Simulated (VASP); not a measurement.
Runs of VASP 6.6.1 on Fe. It takes space group P6_3/mmc (No. 194, hexagonal). The conventional cell has a = 2.434 Å, b = 2.434 Å, c = 3.842 Å, α = 90.00°, β = 90.00°, γ = 120.00°. Fe (site symmetry -6m2) has 12 Fe at 2.38 to 2.43 Å within 3.1 Å. This isn't the form of Fe at room conditions, which is bcc.

```tsv
task	level	potentials or basis	cutoff (eV)	gap on the mesh (eV)	pressure (GPa)
single point	LDA	VASP PAW LDA potentials, release 64 (Fe)	600	none	(a)
electric field gradients	LDA	VASP PAW LDA potentials, release 64 (Fe)	520	none	-10.4
single point	r2SCAN	VASP PAW PBE potentials, release 64 (Fe)	660	none	0.8
electric field gradients	r2SCAN	VASP PAW PBE potentials, release 64 (Fe)	580	none	0.8
```

Alike in all rows: no spin polarisation; cell as given; k mesh 17 × 17 × 10; smearing fermi-dirac 0.08 eV.

Q: Estimate the missing entries.

A: (a) -10.5.

Caveats: the run has no spin polarisation; the cell stands under tension (at least some runs); the PAW data sets were made with another functional, which shifts forces and pressure a little (at least some runs).

A gap of «none» marks levels without a gap at the run's occupations.

Time and hardware: 4 timed runs behind this (inputs of 2 atoms) needed 22 s to 2.3 min of wall time each, on one MPI rank of Intel Xeon 6975P-C (Granite Rapids). Of these: LDA single point, 28 s; r2SCAN single point, 97 s. The times give a sense of scale, and aren't a controlled comparison. The hosts were shared, so the times are rough.
